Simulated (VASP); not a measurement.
# K2S (Fm-3m) in VASP: further runs, part 2 of 2

VASP 6.6.1. The steps go on from the part before.

### 3 Single point, HSE06

Contents of POSCAR:

```
K2S
1.0
    0.0000000000      3.7027186978      3.7027186978
    3.7027186978      0.0000000000      3.7027186978
    3.7027186978      3.7027186978      0.0000000000
K S
2 1
Direct
    0.2500000000      0.2500000000      0.2500000000
    0.7500000000      0.7500000000      0.7500000000
    0.0000000000      0.0000000000      0.0000000000
```

Contents of INCAR.step1:

```
SYSTEM = K2S
  PREC = Accurate
  ENCUT = 400
  EDIFF = 1E-5
  ISMEAR = 0
  SIGMA = 0.01
  LREAL = .False.
  LASPH = .True.
  NELM = 120
  ALGO = Normal
  ISIF = 2
  LWAVE = .True.
  LCHARG = .False.
  GGA = PE
  NBANDS = 19
  GGA_COMPAT = .False.
```

Contents of INCAR.step2:

```
SYSTEM = K2S
  PREC = Accurate
  ENCUT = 400
  EDIFF = 1E-6
  ISMEAR = 0
  SIGMA = 0.01
  LREAL = .False.
  LASPH = .True.
  NELM = 120
  ALGO = Normal
  ISIF = 2
  LWAVE = .False.
  LCHARG = .False.
  GGA = PE
  LHFCALC = .True.
  HFSCREEN = 0.2079
  PRECFOCK = Normal
  ISTART = 1
  NBANDS = 19
  GGA_COMPAT = .False.
```

Contents of KPOINTS:

```
Automatic mesh
0
Gamma
  3 3 3
  0 0 0
```

Potentials or basis: VASP PAW PBE potentials, release 64 (K_sv, S).

Command:

```
> cat potpaw_PBE.64/K_sv/POTCAR potpaw_PBE.64/S/POTCAR > POTCAR
> cp INCAR.step1 INCAR
> mpirun -np 1 vasp_std > vasp.out
> cp INCAR.step2 INCAR
> mpirun -np 1 vasp_std > vasp.out
```

OUTCAR:

```text
SYSTEM = K2S
   PREC = Accurate
   ENCUT = 400
   EDIFF = 1E-6
   ISMEAR = 0
   LREAL = .False.
   LASPH = .True.
   NELM = 120
   ISIF = 2
   GGA = PE
   LHFCALC = .True.
   HFSCREEN = 0.2079
   PRECFOCK = Normal
   ISTART = 1

 ion  position               nearest neighbor table
   1  0.250  0.250  0.250-   3 3.21   3 3.21   3 3.21   3 3.21   2 3.70   2 3.70   2 3.70   2 3.70
                             2 3.70   2 3.70
   2  0.750  0.750  0.750-   3 3.21   3 3.21   3 3.21   3 3.21   1 3.70   1 3.70   1 3.70   1 3.70
                             1 3.70   1 3.70
   3  0.000  0.000  0.000-   2 3.21   2 3.21   2 3.21   1 3.21   2 3.21   1 3.21   1 3.21   1 3.21

  LATTYP: Found a face centered cubic cell.
 ALAT       =     7.4054373956

  Lattice vectors:

 A1 = (   0.0000000000,   3.7027186978,   3.7027186978)
 A2 = (   3.7027186978,   0.0000000000,   3.7027186978)
 A3 = (   3.7027186978,   3.7027186978,   0.0000000000)

Analysis of symmetry for initial positions (statically):
=====================================================================
 Subroutine PRICEL returns:
 Original cell was already a primitive cell.

 Routine SETGRP: Setting up the symmetry group for a
 face centered cubic supercell.

 Subroutine GETGRP returns: Found 48 space group operations
 (whereof 48 operations were pure point group operations)
 out of a pool of 48 trial point group operations.

The static configuration has the point symmetry O_h .

Analysis of symmetry for dynamics (positions and initial velocities):
=====================================================================
 Subroutine PRICEL returns:
 Original cell was already a primitive cell.

 Routine SETGRP: Setting up the symmetry group for a
 face centered cubic supercell.

 Subroutine GETGRP returns: Found 48 space group operations
 (whereof 48 operations were pure point group operations)
 out of a pool of 48 trial point group operations.

The dynamic configuration has the point symmetry O_h .

 Subroutine INISYM returns: Found 48 space group operations
 (whereof 48 operations are pure point group operations),
 and found     1 'primitive' translations

----------------------------------------------------------------------------------------

                                     Primitive cell

  volume of cell :     101.5295

  direct lattice vectors                    reciprocal lattice vectors
     0.000000000  3.702718698  3.702718698    -0.135035913  0.135035913  0.135035913
     3.702718698  0.000000000  3.702718698     0.135035913 -0.135035913  0.135035913
     3.702718698  3.702718698  0.000000000     0.135035913  0.135035913 -0.135035913

  length of vectors
     5.236435000  5.236435000  5.236435000     0.233889062  0.233889062  0.233889062

  position of ions in fractional coordinates (direct lattice)
     0.250000000  0.250000000  0.250000000
     0.750000000  0.750000000  0.750000000
     0.000000000  0.000000000  0.000000000

  ion indices of the primitive-cell ions
   primitive index   ion index
                 1           1
                 2           2
                 3           3
[... 24 lines left out ...]

 Found      4 irreducible k-points:

 Following reciprocal coordinates:
            Coordinates               Weight
  0.000000  0.000000  0.000000      1.000000
  0.333333  0.000000  0.000000      8.000000
  0.333333  0.333333  0.000000      6.000000
 -0.333333  0.333333  0.000000     12.000000
   k-points           NKPTS =      4   k-points in BZ     NKDIM =     27   number of bands    NBANDS=     19
   number of dos      NEDOS =    301   number of ions     NIONS =      3
   total plane-waves  NPLWV =  46656
   dimension x,y,z NGX =    36 NGY =   36 NGZ =   36
   dimension x,y,z NGXF=    72 NGYF=   72 NGZF=   72
   ions per type =               2   1
   NGX,Y,Z   is equivalent  to a cutoff of  11.43, 11.43, 11.43 a.u.
   NGXF,Y,Z  is equivalent  to a cutoff of  22.86, 22.86, 22.86 a.u.
 SYSTEM =  K2S
   PREC   = accura    normal or accurate (medium, high low for compatibility)
   ISTART =      1    job   : 0-new  1-cont  2-samecut
   ICHARG =      0    charge: 1-file 2-atom 10-const
   ISPIN  =      1    spin polarized calculation?
   LNONCOLLINEAR =      F non collinear calculations
   LSORBIT =      F    spin-orbit coupling
   LASPH  =      T    aspherical Exc in radial PAW
   ENCUT  =  400.0 eV  29.40 Ry    5.42 a.u.   8.54  8.54  8.54*2*pi/ulx,y,z
   NELM   =    120;   NELMIN=  2; NELMDL=  0     # of ELM steps
   EDIFF  = 0.1E-05   stopping-criterion for ELM
   LREAL  =      F    real-space projection
   EDIFFG = 0.1E-04   stopping-criterion for IOM
   NSW    =      0    number of steps for IOM
   IBRION =     -1    ionic relax: 0-MD 1-quasi-New 2-CG
   NFREE  =      0    steps in history (QN), initial steepest desc. (CG)
   ISIF   =      2    stress and relaxation
   ISYM   =      3    0-nonsym 1-usesym 2-fastsym
   POTIM  = 0.5000    time-step for ionic-motion
   TEBEG  =    0.0;   TEEND  =   0.0 temperature during run
   PSTRESS=    0.0 pullay stress
   NELECT =      24.0000    total number of electrons
   NUPDOWN=      -1.0000    fix difference up-down
   EMIN   =  10.00;   EMAX   =-10.00  energy-range for DOS
   EFERMI =   0.00;   METHOD = LEGACY
   ISMEAR =     0;   SIGMA  =   0.01  broadening in eV -4-tet -1-fermi 0-gaus
   EFERMI_NEDOS =   21; number of points for ismear=-14 and -15
   IALGO  =     38    algorithm
   IMIX   =      1    mixing-type and parameters
     AMIX     =   0.40;   BMIX     =  1.00
     AMIX_MAG =   1.60;   BMIX_MAG =  1.00
  volume/ion in A,a.u.               =      33.84       228.38
  Fermi-wavevector in a.u.,A,eV,Ry     =   1.012235  1.912846 13.940787  1.024619
  Thomas-Fermi vector in A             =   2.145332
   LORBIT       =      0    0 simple, 1 ext, 2 COOP (PROOUT), +10 PAW based schemes
   GGA     = PE    functional components
   LHFCALC =     T    Hartree Fock is set to
   PRECFOCK=normal    Normal, Fast or Accurate (Low or Medium for compatibility)
   ENCUT4O =  -1.0   cutoff for four orbital integrals eV
   NKREDX  =     1    reduce k-point grid by
   NKREDY  =     1    reduce k-point grid by
   NKREDZ  =     1    reduce k-point grid by
   AEXX    =    0.2500 exact exchange contribution
   HFSCREEN=    0.2079 screening length (either q_TF or 0.3 A-1)
   HFSCREENC=   0.2079 screening length for correlation (either q_TF or 0.3 A-1)
   ENCUTFOCK=  -1.0 apply spherical cutoff to Coloumb kernel
   IVDW    =     0    specifies the selected vdW correction
   LEPSILON=     F    determine dielectric tensor
   LRPA    =     F    only Hartree local field effects (RPA)
 non-spin polarized calculation
 Gauss-broadening in eV      SIGMA  =   0.01
  energy-cutoff  :      400.00
  volume of cell :      101.53
 maximum number of plane-waves:      1853
 NGX is ok and might be reduce to    36

 number of electron      23.9999996 magnetization

 Free energy of the ion-electron system (eV)
  ---------------------------------------------------
  ext. energy  EPLUGINS =         0.00000000
  ---------------------------------------------------
  free energy    TOTEN  =       -10.84365722 eV

  energy without entropy =      -10.84365722  energy(sigma->0) =      -10.84365722

 E-fermi :  -0.9794     XC(G=0):  -6.1538

 val. band max:       -1.0638725241   @ k =  -0.3333   0.3333   0.0000
 cond. band min:       2.2677138443   @ k =   0.0000   0.0000   0.0000
 fundamental gap:      3.3315863684
 Fermi energy:        -0.9793968375

 k-point     1 :       0.0000    0.0000    0.0000
  band No.  band energies     occupation
      1     -32.6186      2.00000
      2     -32.5338      2.00000
      3     -14.8553      2.00000
      4     -14.8553      2.00000
      5     -14.8553      2.00000
      6     -14.6139      2.00000
[... 65 lines left out ...]
      6     -14.6626      2.00000
[... 11 lines left out ...]
     18       7.5595      0.00000
     19       8.4771      0.00000

------------------------ aborting loop because EDIFF is reached ----------------------------------------

  FORCE on cell =-STRESS in cart. coord.  units (eV):
  Direction    XX          YY          ZZ          XY          YZ          ZX
  --------------------------------------------------------------------------------------
  -------------------------------------------------------------------------------------
  Total        0.1251000      0.1251000      0.1251000      0.0000000      0.0000000      0.0000000
  in kB        1.9741299      1.9741299      1.9741299      0.0000000      0.0000000      0.0000000
  external PRESSURE =       1.9741299 kB  Pullay stress =       0.0000000 kB

 VOLUME and BASIS-vectors are now :
 -----------------------------------------------------------------------------
  energy-cutoff  :      400.00
  volume of cell :      101.53
      direct lattice vectors                 reciprocal lattice vectors
     0.000000000  3.702718698  3.702718698    -0.135035913  0.135035913  0.135035913
     3.702718698  0.000000000  3.702718698     0.135035913 -0.135035913  0.135035913
     3.702718698  3.702718698  0.000000000     0.135035913  0.135035913 -0.135035913

 POSITION                                       TOTAL-FORCE (eV/Angst)
 -----------------------------------------------------------------------------------
      1.85136      1.85136      1.85136        -0.000000     -0.000000     -0.000000
      5.55408      5.55408      5.55408         0.000000      0.000000      0.000000
      0.00000      0.00000      0.00000        -0.000000     -0.000000      0.000000
 -----------------------------------------------------------------------------------
    total drift:                                0.000000     -0.000000      0.000000

  FREE ENERGIE OF THE ION-ELECTRON SYSTEM (eV)
  ---------------------------------------------------
  free  energy   TOTEN  =       -10.8436572250 eV

  energy  without entropy=      -10.8436572250  energy(sigma->0) =      -10.84365722
```

It took 5.3 min on 1 thread of Oxide Virtual Turin-like, shared host; peak memory 0.27 GiB.

What came out:

```yaml
Free_energy: -10.8437 eV
Pressure: 0.2 GPa
Band_gap_on_the_k_mesh: 3.33 eV (least direct gap 3.49 eV)
```

Levels at points of the mesh, in eV from the valence-band top:
```csv
k point,band 9,band 10,band 11,band 12,band 13,band 14,band 15,band 16
"(0.00, 0.00, 0.00)",-10.58,-0.16,-0.16,-0.16,3.33,6.72,6.72,8.78
```

Caveat: the k points lie up to 0.49 Å⁻¹ apart; the PAW data sets were made with another functional, which shifts forces and pressure a little; an odd mesh through Γ misses points on the zone boundary, where band edges can lie.
